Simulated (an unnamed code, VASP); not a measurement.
# One calculation of SnBr4Cl, two programs

```
Sn Br Cl
1.0
     4.50002    0.00000    0.00000
     0.00000    4.50002    0.00000
     0.00000    0.00000    7.75641
Sn Br Cl
1 4 1
Cartesian
  0.0000 0.0000 0.0000
  2.2500 0.0000 0.0000
  0.0000 2.2500 0.0000
  0.0000 0.0000 2.1485
  0.0000 0.0000 5.6079
  2.2500 2.2500 3.8782
```

Change from the starting cell: species swapped into the RbAlF4 type (P4/mmm, No. 123).

Alike in both runs: task relaxation of cell and atoms; functional PBE; k mesh 4 × 4 × 2; occupations gaussian, width 0.1 eV; no spin polarisation.

```csv
,VASP,unnamed code
version,VASP 6.6.1,unnamed code
potentials or method,"VASP PAW PBE potentials, release 64 (Sn_d, Br, Cl), cutoff 600 eV","scalar-relativistic, plane waves, PAW"
valence electrons in the cell,49,49
```

|  | VASP | unnamed code | unnamed code less VASP |
| --- | --- | --- | --- |
| gap on the k mesh at the Fermi level, each at its own relaxed structure (eV) | none | none | - |
| relaxed volume (Å³/atom) | 42.51 | 41.88 | -0.625 |
| relaxed length of the cell vector where the two differ most in proportion (Å) | 5.499 | 5.471 | -0.0281 |

A gap of «none» marks a metal or a gap that the smearing closes.

The k mesh is coarse, so the values compare programs but aren't converged. Noted on VASP's run: the volume moved by over 15 %.

Cost of the runs:

- unnamed code: 40 s of wall time on 1 thread of an Intel Xeon Platinum 8488C (Sapphire Rapids), started by `dft run input.yaml --threads 1 --pin off --max-ram 2560MiB --backend cpu --events-out ev --progress --plain --runs-dir out`.

Each run was timed once on a host shared with other jobs, which can slow it. The unnamed code's time covers its whole relaxation, of 10 steps. The unnamed code was a development build.
